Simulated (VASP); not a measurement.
Set up this calculation in VASP 6.6.1, as the native input.

* Task: relaxation of cell and atoms
* Functional: HSE06
* Potentials or basis: VASP PAW PBE potentials, release 64 (Ca_sv, Se)
* Cutoff: 600 eV
* k mesh: 4 × 4 × 4
* Occupations: fermi-dirac, width 0.02 eV
* Spin: no spin polarisation
* Dipole correction: no
* Grid for exact exchange (PRECFOCK): Normal
* Further INCAR settings: ALGO = Normal; EDIFF = 1e-06; IBRION = 2; EDIFFG = -0.005; NSW = 80; ISIF = 3
* Share of exact exchange: 0.25
* Screening parameter: 0.2079 1/Å

CaSe:

```
CELL_PARAMETERS angstrom
0.00000 3.27956 3.27956
3.27956 0.00000 3.27956
3.27956 3.27956 0.00000
ATOMIC_POSITIONS crystal
Ca 0.00000 0.00000 0.00000
Se 0.25000 0.25000 0.25000
```

These files were run (other wordings do the same):

POSCAR

```
CaSe
1.0
    0.0000000000      3.2795613671      3.2795613671
    3.2795613671      0.0000000000      3.2795613671
    3.2795613671      3.2795613671      0.0000000000
Ca Se
1 1
Direct
    0.0000000000      0.0000000000      0.0000000000
    0.2500000000      0.2500000000      0.2500000000
```

INCAR.step1

```
PREC = Accurate
ENCUT = 600
EDIFF = 1E-5
ISMEAR = -1
SIGMA = 0.02
LREAL = False
LASPH = True
NELM = 100
ALGO = Normal
LWAVE = True
LCHARG = False
GGA = PE
NBANDS = 15
```

INCAR.step2

```
PREC = Accurate
ENCUT = 600
EDIFF = 1E-6
ISMEAR = -1
SIGMA = 0.02
LREAL = False
LASPH = True
NELM = 100
ALGO = Normal
ISIF = 3
LWAVE = False
LCHARG = False
GGA = PE
LHFCALC = True
HFSCREEN = 0.2079
PRECFOCK = Normal
IBRION = 2
NSW = 80
EDIFFG = -0.005
ISTART = 1
```

KPOINTS

```
Automatic mesh
0
Gamma
  4 4 4
```

Potentials or basis: VASP PAW PBE potentials, release 64 (Ca_sv, Se).

Run with:

```sh
$ cat potpaw_PBE.64/Ca_sv/POTCAR potpaw_PBE.64/Se/POTCAR > POTCAR
$ cp INCAR.step1 INCAR
$ mpirun -np 1 vasp_std > vasp.out
$ cp INCAR.step2 INCAR
$ mpirun -np 1 vasp_std > vasp.out
```

It gave:

```yaml
Relaxed_volume: 35.62 Å³/atom
Relaxed_cell: a = 4.653 Å, b = 4.653 Å, c = 4.653 Å, α = 60.00°, β = 60.00°, γ = 60.00°
Space_group_after_relaxing_to_0.1_Å: F-43m (No. 216)
Energy_gained_by_relaxing: 0.3 meV/atom
Ionic_steps: 3
Pressure_after_relaxing: 0.0 GPa
Band_gap_on_the_k_mesh: 4.06 eV (least direct gap 4.14 eV)
```

Caveat: the structure was generated, so it needn't be the stable form of CaSe; the PAW data sets were made with another functional, which shifts forces and pressure a little.

Run time: 23 min on 1 thread of AMD EPYC 7R43 64-Core Processor (Zen 3), with other jobs on the host, peak memory 0.31 GiB.
